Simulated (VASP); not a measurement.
Wanted: the native input for a VASP 6.6.1 run.

```
Task                   : single point
Functional             : PBE
Potentials or basis    : VASP PAW PBE potentials, release 64 (Sb)
Cutoff                 : 400 eV
k mesh                 : 12 × 12 × 1
Occupations            : fermi-dirac, width 0.05 eV
Spin                   : no spin polarisation
Dipole correction      : yes
Further INCAR settings : ALGO = Normal; EDIFF = 1e-06; NBANDS = 12; NELMDL = -8
```

The structure of Sb lies in POSCAR:

```
Sb
1.0
    4.1241789107      0.0000000000      0.0000000000
   -2.0620894553      3.5716437064      0.0000000000
    0.0000000000      0.0000000000     17.6330000000
Sb
2
Direct
    0.3333333333      0.6666666667      0.4536948286
    0.6666666667      0.3333333333      0.5463051714
```

These files were run (other wordings do the same):

INCAR

```
PREC = Accurate
ENCUT = 400
EDIFF = 1E-6
ISMEAR = -1
SIGMA = 0.05
LREAL = False
LASPH = True
NELM = 120
ALGO = Normal
ISIF = 2
LWAVE = False
LCHARG = False
LDIPOL = True
IDIPOL = 3
DIPOL = 0.5 0.5 0.500
GGA = PE
NBANDS = 12
GGA_COMPAT = False
NELMDL = -8
```

KPOINTS

```
regular mesh
0
Gamma
  12 12 1
```

Potentials or basis: VASP PAW PBE potentials, release 64 (Sb).

Command:

```sh
$ cat potpaw_PBE.64/Sb/POTCAR > POTCAR
$ mpirun -np 1 vasp_std > vasp.out
```

It gave:

| Property | Result |
| --- | --- |
| Largest force | 0.087 eV/Å |
| Band gap on the k mesh | 1.32 eV (least direct gap 1.56 eV) |

Caveat: spin-orbit coupling is left out, which moves the levels of the heavy elements.

It took 57 s on 1 thread of Intel Xeon 8481C (shared host), peak memory 0.27 GiB.
